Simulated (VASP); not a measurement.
A run of VASP 6.6.1 is set up as follows.

Contents of INCAR:

```
SYSTEM = ZnSi2N
PREC = Accurate
ENCUT = 600
EDIFF = 1E-6
ISMEAR = 0
SIGMA = 0.2
LREAL = .False.
LASPH = .True.
NELM = 120
ALGO = Normal
ISIF = 2
LWAVE = .False.
LCHARG = .False.
GGA = PE
NBANDS = 20
GGA_COMPAT = .False.
```

Contents of KPOINTS:

```
regular mesh
0
Gamma
  4 4 9
  0 0 0
```

POSCAR

```
ZnSi2N
1.0
    4.5868268483      0.0000000000      0.0000000000
    0.0000000000      4.5868268483      0.0000000000
    0.0000000000      0.0000000000      2.5729666314
Zn Si N
1 2 1
Direct
    0.5000000000      0.5000000000      0.5000000000
    0.0000000000      0.5000000000      0.5000000000
    0.5000000000      0.0000000000      0.5000000000
    0.0000000000      0.0000000000      0.5000000000
```

Potentials or basis: VASP PAW PBE potentials, release 64 (Zn, Si, N).

Run with:

```console
$ cat potpaw_PBE.64/Zn/POTCAR potpaw_PBE.64/Si/POTCAR potpaw_PBE.64/N/POTCAR > POTCAR
$ mpirun -np 1 vasp_std > vasp.out
```

Problem. What does it give for the pressure?

Solution. 0.1 GPa.

Problem. Estimate the band gap on the k mesh.

Solution. Zero (an odd number of electrons rules out a gap without spin polarisation).

Stress tensor (GPa, compression positive):
```
 0.22  0.00  0.00
 0.00  0.22  0.00
 0.00  0.00 -0.24
```

Caveat: an odd number of electrons without spin polarisation forces a metal; a magnetic or distorted state may lie lower.

The PBE single point behind this (4 atoms in its input) took 42 s of wall time on one MPI rank of Intel Xeon 8481C. The host was shared, so the time is rough.
